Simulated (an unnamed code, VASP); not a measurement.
# AlGa3N4: VASP beside the unnamed code

INCAR

```
SYSTEM = AlGa3N4
  PREC = Accurate
  ENCUT = 520
  EDIFF = 1E-7
  ISMEAR = 0
  SIGMA = 0.05
  LREAL = .FALSE.
  LASPH = .TRUE.
  NELM = 60
  ALGO = Normal
  ISIF = 2
  LWAVE = .FALSE.
  LCHARG = .FALSE.
  GGA = CA
  NBANDS = 41
```

The input KPOINTS:

```
Automatic mesh
0
G
  6 6 6
  0 0 0
```

The input POSCAR:

```
AlGa3N4
1.0
    4.5460246515      0.1399658028      0.1399658028
    0.1399658028      4.5460246515      0.1399658028
    0.1399658028      0.1399658028      4.5460246515
Al Ga N
1 3 4
Direct
    0.0000000000      0.0000000000      0.0000000000
    0.5000000000      0.5000000000      0.0000000000
    0.5000000000      0.0000000000      0.5000000000
    0.0000000000      0.5000000000      0.5000000000
    0.7548078379      0.7548078379      0.2451921621
    0.7548078379      0.2451921621      0.7548078379
    0.2451921621      0.7548078379      0.7548078379
    0.2451921621      0.2451921621      0.2451921621
```

Input for the unnamed code:

```yaml
crystal:
  lattice:
    - [4.5460246515, 0.1399658028, 0.1399658028]
    - [0.1399658028, 4.5460246515, 0.1399658028]
    - [0.1399658028, 0.1399658028, 4.5460246515]
  atoms:
    - { symbol: Al, position: [0.0, 0.0, 0.0] }
    - { symbol: Ga, position: [0.5, 0.5, 0.0] }
    - { symbol: Ga, position: [0.5, 0.0, 0.5] }
    - { symbol: Ga, position: [0.0, 0.5, 0.5] }
    - { symbol: "N", position: [0.7548078379, 0.7548078379, 0.2451921621] }
    - { symbol: "N", position: [0.7548078379, 0.2451921621, 0.7548078379] }
    - { symbol: "N", position: [0.2451921621, 0.7548078379, 0.7548078379] }
    - { symbol: "N", position: [0.2451921621, 0.2451921621, 0.2451921621] }
basis:
  ecutwfc: 520.0
kpoints:
  mp_grid: { grid: [6, 6, 6] }
hamiltonian:
  xc: lda
  pseudopotentials: { kind: paw, paw: { folder: soft_1 } }
scf:
  occupations: { method: gaussian, width: 0.05 }
output:
  forces: true
  stress: true
  eigenvalues: true
```

Alike in both runs: task single point; functional LDA; k mesh 6 × 6 × 6; occupations gaussian, width 0.05 eV; no spin polarisation.

|  | VASP | unnamed code |
| --- | --- | --- |
| version | VASP 6.6.1 | unnamed code |
| potentials or method | VASP PAW LDA potentials, release 64 (Al, Ga_d, N), cutoff 520 eV | scalar-relativistic, plane waves, PAW |
| valence electrons in the cell | 62 | 62 |

|  | VASP | unnamed code | unnamed code less VASP |
| --- | --- | --- | --- |
| gap on the k mesh at the Fermi level (eV) | 1.68 | 1.67 | -0.004 |
| least direct gap on the mesh (eV) | 1.68 | 1.67 | -0.004 |
| pressure (GPa) | -10.7 | -11.4 | -0.79 |
| traceless stress, the component that is largest in VASP (GPa) | -9.51 | -9.35 | +0.161 |
| rms of the force components (eV/Å) | 0.164 | 0.146 | -0.0184 |

LDA's correlation is that of Perdew and Zunger in VASP and of Perdew and Wang (1992) in the unnamed code. Atom by atom the forces differ by 0.021 eV/Å (rms over components).

Cost of the runs:

- unnamed code: 7.3 s of wall time on 2 threads of an Arm Neoverse V2, started by `dft run input.yaml --threads 2 --pin off --max-ram 4096MiB --backend cpu --events-out ev --progress --plain --runs-dir out`.

Each time is that of a single run on a host shared with other jobs, which can slow it. A time includes anything else that the run computed. The unnamed code was a development build. These times show the scale of the cost.
